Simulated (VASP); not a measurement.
# Al in VASP: single point with PBE

Aim: the single point of Al with PBE.

All numbers are computed with VASP 6.6.1; they aren't measurements. Logs are shortened: lines on timing, memory, paths and dates and some standing lists are left out, and cuts for length are marked.

### Step 1. The cell of the first run

The cell holds a slab with vacuum, 12 atoms: a = 4.991 Å, b = 4.991 Å, c = 27.446 Å, α = 90.00°, β = 90.00°, γ = 120.00°.

### Step 2. Single point, PBE

INCAR reads:

```
SYSTEM = Al
PREC = Accurate ; ENCUT = 400
EDIFF = 1E-6 ; ISMEAR = 1
SIGMA = 0.1 ; LREAL = .FALSE.
LASPH = .TRUE. ; NELM = 120
ALGO = Normal ; ISIF = 2
LWAVE = .FALSE. ; LCHARG = .FALSE.
LDIPOL = .TRUE. ; IDIPOL = 3
DIPOL = 0.5 0.5 0.640 ; GGA = PE
NBANDS = 30 ; GGA_COMPAT = .FALSE.
NELMDL = -8
```

KPOINTS reads:

```
Automatic mesh
0
G
  12 12 1
  0 0 0
```

POSCAR reads:

```
Al
1.0
    4.9908688395      0.0000000000      0.0000000000
   -2.4954344197      4.3222192020      0.0000000000
    0.0000000000      0.0000000000     27.4455443217
Al
12
Direct
    0.6666666667      0.8333333333      0.5170358436
    0.0000000000      0.5000000000      0.5135810506
    0.3333333333      0.1666666667      0.5133358473
    0.0050179251      0.8340142741      0.5979153800
    0.3289963490      0.4949820749      0.5979153800
    0.6659857259      0.1710036510      0.5979153800
    0.3337897634      0.8332267729      0.6810183207
    0.6667732271      0.5005629905      0.6810183207
   -0.0005629905      0.1662102366      0.6810183207
    0.6666666667      0.8333333333      0.7657770724
    0.0000000000      0.5000000000      0.7658716664
    0.3333333333      0.1666666667      0.7658846038
```

Potentials or basis: VASP PAW PBE potentials, release 64 (Al).

Run with:

```bash
$ cat potpaw_PBE.64/Al/POTCAR > POTCAR
$ mpirun -np 1 vasp_std > vasp.out
```

OUTCAR:

```text
SYSTEM = Al
   PREC = Accurate
   ENCUT = 400
   EDIFF = 1E-6
   ISMEAR = 1
   LREAL = .FALSE.
   LASPH = .TRUE.
   NELM = 120
   ISIF = 2
   GGA = PE
   NELMDL = -8

 ion  position               nearest neighbor table
   1  0.667  0.833  0.517-   4 2.79   5 2.79   6 2.79   2 2.88   2 2.88   2 2.88   3 2.88   3 2.88
                             3 2.88
   2  0.000  0.500  0.514-   5 2.85   4 2.85   6 2.85   3 2.88   3 2.88   3 2.88   1 2.88   1 2.88
                             1 2.88
   3  0.333  0.167  0.513-   5 2.85   4 2.85   6 2.85   2 2.88   2 2.88   2 2.88   1 2.88   1 2.88
                             1 2.88
   4  0.005  0.834  0.598-   1 2.79   7 2.81   9 2.83   8 2.83   2 2.85   3 2.85   6 2.86   5 2.86
                             5 2.87   6 2.87   6 2.92   5 2.92
   5  0.329  0.495  0.598-   1 2.79   9 2.81   8 2.83   7 2.83   2 2.85   3 2.85   6 2.86   4 2.86
                             4 2.87   6 2.87   4 2.92   6 2.92
   6  0.666  0.171  0.598-   1 2.79   8 2.81   7 2.83   9 2.83   2 2.85   3 2.85   5 2.86   4 2.86
                             5 2.87   4 2.87   4 2.92   5 2.92
   7  0.334  0.833  0.681-   4 2.81   6 2.83   5 2.83  10 2.86  11 2.86  12 2.86   8 2.88   9 2.88
                             8 2.88   9 2.88   9 2.88   8 2.88
   8  0.667  0.501  0.681-   6 2.81   5 2.83   4 2.83  10 2.86  11 2.86  12 2.86   7 2.88   9 2.88
                             9 2.88   7 2.88   9 2.88   7 2.88
   9  0.999  0.166  0.681-   5 2.81   4 2.83   6 2.83  10 2.86  11 2.86  12 2.86   7 2.88   8 2.88
                             8 2.88   7 2.88   7 2.88   8 2.88
  10  0.667  0.833  0.766-   8 2.86   9 2.86   7 2.86  11 2.88  11 2.88  11 2.88  12 2.88  12 2.88
                            12 2.88
  11  0.000  0.500  0.766-   8 2.86   9 2.86   7 2.86  12 2.88  12 2.88  12 2.88  10 2.88  10 2.88
                            10 2.88
  12  0.333  0.167  0.766-   9 2.86   8 2.86   7 2.86  11 2.88  11 2.88  11 2.88  10 2.88  10 2.88
                            10 2.88

  LATTYP: Found a hexagonal cell.
 ALAT       =     4.9908688395
 C/A-ratio  =     5.4991515915

  Lattice vectors:

 A1 = (   4.9908688395,   0.0000000000,   0.0000000000)
 A2 = (  -2.4954344197,   4.3222192020,   0.0000000000)
 A3 = (   0.0000000000,   0.0000000000,  27.4455443217)

Analysis of symmetry for initial positions (statically):
=====================================================================
 Subroutine PRICEL returns:
 Original cell was already a primitive cell.

 Routine SETGRP: Setting up the symmetry group for a
 hexagonal supercell.

 Subroutine GETGRP returns: Found  3 space group operations
[... 161 lines left out ...]
  Fermi-wavevector in a.u.,A,eV,Ry     =   0.643760  1.216530  5.638623  0.414427
  Thomas-Fermi vector in A             =   1.710866
   LORBIT       =      0    0 simple, 1 ext, 2 COOP (PROOUT), +10 PAW based schemes
   GGA     = PE    functional components
   LHFCALC =     F    Hartree Fock is set to
   AEXX    =    0.0000 exact exchange contribution
   IVDW    =     0    specifies the selected vdW correction
   LEPSILON=     F    determine dielectric tensor
   LRPA    =     F    only Hartree local field effects (RPA)
 non-spin polarized calculation
 Methfessel and Paxton  Order N= 1 SIGMA  =   0.10
  energy-cutoff  :      400.00
  volume of cell :      592.05
 maximum number of plane-waves:     10780
 NGX is ok and might be reduce to    36

 dipolmoment           0.000000      0.000000      0.003953 electrons x Angstroem

 number of electron      36.0000000 magnetization

 dipolmoment           0.000000      0.000000     -0.001732 electrons x Angstroem

 Free energy of the ion-electron system (eV)
  ---------------------------------------------------
  ext. energy  EPLUGINS =         0.00000000
  ---------------------------------------------------
  free energy    TOTEN  =       -42.61763989 eV

  energy without entropy =      -42.61329129  energy(sigma->0) =      -42.61619035

 E-fermi :   0.0713     XC(G=0):  -4.1030

 val. band max:        0.0665702830   @ k =   0.1667   0.0000   0.0000
 cond. band min:       0.0977383818   @ k =   0.4167   0.0000   0.0000
 fundamental gap:      0.0311680988
 Fermi energy:         0.0712897882

 k-point     1 :       0.0000    0.0000    0.0000
  band No.  band energies     occupation
      1     -10.6874      2.00000
      2      -9.5909      2.00000
      3      -7.9266      2.00000
      4      -5.6216      2.00000
      5      -3.2033      2.00000
      6      -3.0770      2.00000
[... 781 lines left out ...]
     29       4.3386      0.00000
     30       4.3842      0.00000

 [... further k-points ...]

------------------------ aborting loop because EDIFF is reached ----------------------------------------

 vacuum level on the upper side and lower side of the slab       (xc-potential included)        -0.091        -0.079

  FORCE on cell =-STRESS in cart. coord.  units (eV):
  Direction    XX          YY          ZZ          XY          YZ          ZX
  --------------------------------------------------------------------------------------
  -------------------------------------------------------------------------------------
  Total       -3.2963019     -3.2963019     -0.4197395     -0.0000000      0.0000000      0.0000000
  in kB       -8.9203679     -8.9203679     -1.1358882     -0.0000000      0.0000000      0.0000000
  external PRESSURE =      -6.3255414 kB  Pullay stress =       0.0000000 kB

 VOLUME and BASIS-vectors are now :
 -----------------------------------------------------------------------------
  energy-cutoff  :      400.00
  volume of cell :      592.05
      direct lattice vectors                 reciprocal lattice vectors
     4.990868840  0.000000000  0.000000000     0.200365915  0.115681315  0.000000000
    -2.495434420  4.322219202  0.000000000     0.000000000  0.231362630  0.000000000
     0.000000000  0.000000000 27.445544322     0.000000000  0.000000000  0.036435787

 POSITION                                       TOTAL-FORCE (eV/Angst)
 -----------------------------------------------------------------------------------
      1.24772      3.60185     14.19033         0.000000     -0.000000     -0.232172
     -1.24772      2.16111     14.09551         0.000000     -0.000000      0.017746
      1.24772      0.72037     14.08878         0.000000     -0.000000      0.028687
     -2.05618      3.60479     16.41011        -0.068025     -0.016055      0.113944
      0.40678      2.13942     16.41011         0.020109      0.066939      0.113944
      2.89712      0.73912     16.41011         0.047916     -0.050884      0.113944
     -0.41336      3.60139     18.69092         0.002605      0.000353      0.011527
      2.07866      2.16354     18.69092        -0.001608      0.002080      0.011527
      4.57329      0.71840     18.69092        -0.000997     -0.002433      0.011527
      1.24772      3.60185     21.01717         0.000000     -0.000000     -0.053395
     -1.24772      2.16111     21.01976         0.000000     -0.000000     -0.067402
      1.24772      0.72037     21.02012         0.000000     -0.000000     -0.069878
 -----------------------------------------------------------------------------------
    total drift:                                0.000000     -0.000000      0.000039

  FREE ENERGIE OF THE ION-ELECTRON SYSTEM (eV)
  ---------------------------------------------------
  free  energy   TOTEN  =       -42.6176398863 eV

  energy  without entropy=      -42.6132912868  energy(sigma->0) =      -42.61619035

 vacuum level on the upper side and lower side of the slab         3.977         3.990
```

Run time: 14 min. Hardware: 1 thread of Intel Xeon 8259CL, shared host; peak memory 0.62 GiB.

What came out:

| Item | Value |
| --- | --- |
| Free energy | -42.6176 eV |
| Largest force | 0.232 eV/Å |
| Band gap on the k mesh | zero (bands 18 and 19 overlap by 1.63 eV) |

Forces in eV/Å, atoms in the order of the input:
```
Al   0.000  0.000 -0.232
Al   0.000  0.000  0.018
Al   0.000  0.000  0.029
Al  -0.068 -0.016  0.114
Al   0.020  0.067  0.114
Al   0.048 -0.051  0.114
Al   0.003  0.000  0.012
Al  -0.002  0.002  0.012
Al  -0.001 -0.002  0.012
Al   0.000  0.000 -0.053
Al   0.000  0.000 -0.067
Al   0.000  0.000 -0.070
```

The gap in the log of VASP goes by the Fermi energy; the results here count the filled bands.